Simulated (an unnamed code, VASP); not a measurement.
**One calculation of ZnS, two programs**

```
CELL_PARAMETERS angstrom
3.81100 -0.05716 -0.05716
-1.95501 3.32900 -0.02092
-0.09351 -0.09351 6.23400
ATOMIC_POSITIONS crystal
Zn 0.33333 0.66667 0.00000
Zn 0.66667 0.33333 0.50000
S 0.33333 0.66667 0.38500
S 0.66667 0.33333 0.88500
```

Change from the starting cell: equal xy, yz and zx shear strains of -3 %, PAW files.

Alike in both runs: task electric field gradients; functional PBE; k mesh 8 × 8 × 5; occupations fermi-dirac, width 0.03 eV; no spin polarisation.

```csv
,VASP,unnamed code
version,VASP 6.6.1,unnamed code
potentials or method,"VASP PAW PBE potentials, release 64 (Zn, S)","PAW with the unnamed code's default frozen-core files, scalar-relativistic"
plane-wave cutoff (eV),400,420
valence electrons in the cell,36,36
```

The unnamed code gave:

- gap on the k mesh at the Fermi level (eV): 2.13
- pressure (GPa): 2.5
- traceless stress, the component that is largest in VASP (GPa): 1.81
- rms of the force components (eV/Å): 0.251
- size of Vzz on the site where it differs most (V/Å²): 21.4

Q: What did VASP give for the same quantities?

A: gap on the k mesh at the Fermi level (eV): 2.14; pressure (GPa): 2.4; traceless stress, the component that is largest in VASP (GPa): 1.81; rms of the force components (eV/Å): 0.253; size of Vzz on the site where it differs most (V/Å²): 23.1.

Atom by atom the forces differ by 0.002 eV/Å (rms over components).

Cost of the runs:

|  | VASP | unnamed code |
| --- | --- | --- |
| wall time | not given | 14 s |
| run on | 1 core | 1 thread |
| processor | virtual AMD Turin | Intel Xeon 6975P-C (Granite Rapids) |
| launch command | `mpirun -np 1 vasp_std > vasp.out` | `dft run input.yaml --threads 1 --pin off --max-ram 4096MiB --backend cpu --events-out ev --progress --plain --runs-dir out` |

Each time is that of a single run on a shared host, so it is rough. A run may also have computed things that aren't shown. The unnamed code was a development build. These times show the scale of the cost.
